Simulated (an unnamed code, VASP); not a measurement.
One calculation of MgZn3Te4, two programs

POSCAR

```
MgZn3Te4
1.0
    6.2645666000      0.0000000000      0.0000000000
    0.0000000000      6.2645666000      0.0000000000
    0.0000000000      0.0000000000      6.2645666000
Mg Zn Te
1 3 4
Direct
    0.0000000000      0.0000000000      0.0000000000
    0.0000000000      0.5000000000      0.5000000000
    0.5000000000      0.0000000000      0.5000000000
    0.5000000000      0.5000000000      0.0000000000
    0.2567380000      0.2567380000      0.7432620000
    0.2567380000      0.7432620000      0.2567380000
    0.7432620000      0.2567380000      0.2567380000
    0.7432620000      0.7432620000      0.7432620000
```

Contents of INCAR.step1:

```
SYSTEM = MgZn3Te4
ALGO = Normal ; EDIFF = 1E-4
ENCUT = 520 ; GGA = PE
ISMEAR = 0 ; LASPH = .True.
LCHARG = .False. ; LREAL = .False.
LWAVE = .True. ; NBANDS = 41
NELM = 100 ; PREC = Accurate
SIGMA = 0.02
```

INCAR.step2

```
SYSTEM = MgZn3Te4
ALGO = Normal ; EDIFF = 1E-7
ENCUT = 520 ; ISIF = 2
ISMEAR = 0 ; ISTART = 1
LASPH = .True. ; LCHARG = .False.
LMIXTAU = .True. ; LREAL = .False.
LWAVE = .False. ; METAGGA = R2SCAN
NBANDS = 41 ; NELM = 100
PREC = Accurate ; SIGMA = 0.02
```

KPOINTS

```
k-points
0
Gamma
  6 6 6
  0 0 0
```

Input for the unnamed code:

```yaml
crystal:
  lattice:
    - [6.2645666, 0.0, 0.0]
    - [0.0, 6.2645666, 0.0]
    - [0.0, 0.0, 6.2645666]
  atoms:
    - { symbol: Mg, position: [0.0, 0.0, 0.0] }
    - { symbol: Zn, position: [0.0, 0.5, 0.5] }
    - { symbol: Zn, position: [0.5, 0.0, 0.5] }
    - { symbol: Zn, position: [0.5, 0.5, 0.0] }
    - { symbol: Te, position: [0.256738, 0.256738, 0.743262] }
    - { symbol: Te, position: [0.256738, 0.743262, 0.256738] }
    - { symbol: Te, position: [0.743262, 0.256738, 0.256738] }
    - { symbol: Te, position: [0.743262, 0.743262, 0.743262] }
basis:
  ecutwfc: 500
kpoints:
  mp_grid: { grid: [6, 6, 6] }
  band_path:
    path:
      - [[0.0, 0.0, 0.0], [0.0, 0.5, 0.0], [0.5, 0.5, 0.0], [0.0, 0.0, 0.0], [0.5, 0.5, 0.5], [0.0, 0.5, 0.0]]
      - [[0.5, 0.5, 0.5], [0.5, 0.5, 0.0]]
    npoints: 14
hamiltonian:
  xc: r2scan
scf:
  occupations: { method: gaussian, width: 0.02 }
  n_extra_bands: 20
output:
  forces: true
  stress: true
  eigenvalues: true
  populations: true
  dos: { projected: true, de: 0.02, nscf_kmesh: { grid: [9, 9, 9] } }
  bader: true
  write_density: true
  write_potential: true
  elf: true
  volumetric_format: npy
```

Alike in both runs: task single point; functional r2SCAN; k mesh 6 × 6 × 6; occupations gaussian, width 0.02 eV; no spin polarisation.

```csv
,VASP,unnamed code
version,VASP 6.6.1,unnamed code
potentials or method,"VASP PAW PBE potentials, release 64 (Mg, Zn, Te)","scalar-relativistic, plane waves, PAW"
plane-wave cutoff (eV),520,500
valence electrons in the cell,62,110
```

The unnamed code gave:

| Quantity | Value |
| --- | --- |
| gap on the k mesh at the Fermi level (eV) | 1.77 |
| least direct gap on the mesh (eV) | 1.77 |
| pressure (GPa) | -1.3 |
| rms of the force components (eV/Å) | 0.015 |

Problem. Which values does VASP return?

Solution. gap on the k mesh at the Fermi level (eV): 1.77; least direct gap on the mesh (eV): 1.77; pressure (GPa): -1.3; rms of the force components (eV/Å): 0.008.

VASP's potentials were made for PBE, not for r2SCAN. Atom by atom the forces differ by 0.007 eV/Å (rms over components). VASP's potentials hold 62 valence electrons a cell and the unnamed code's 110, so a difference there can come from the potentials and not from the codes.

Spin-orbit coupling is off throughout.

Run times:

|  | unnamed code | VASP |
| --- | --- | --- |
| wall time | 90 s | not given |
| run on | 4 threads | 1 core |
| processor | Arm Neoverse V2 | AMD EPYC 9R45 (Zen 5) |
| launch command | `dft run input.yaml --threads 4 --pin off --max-ram 8192MiB --backend cpu --events-out ev --progress --plain --runs-dir out` | `mpirun -np 1 vasp_std > vasp.out` |

Each run was timed once on a shared host, so it is rough. A run may also have computed things that aren't shown. The unnamed code was a development build. These times show the scale of the cost.
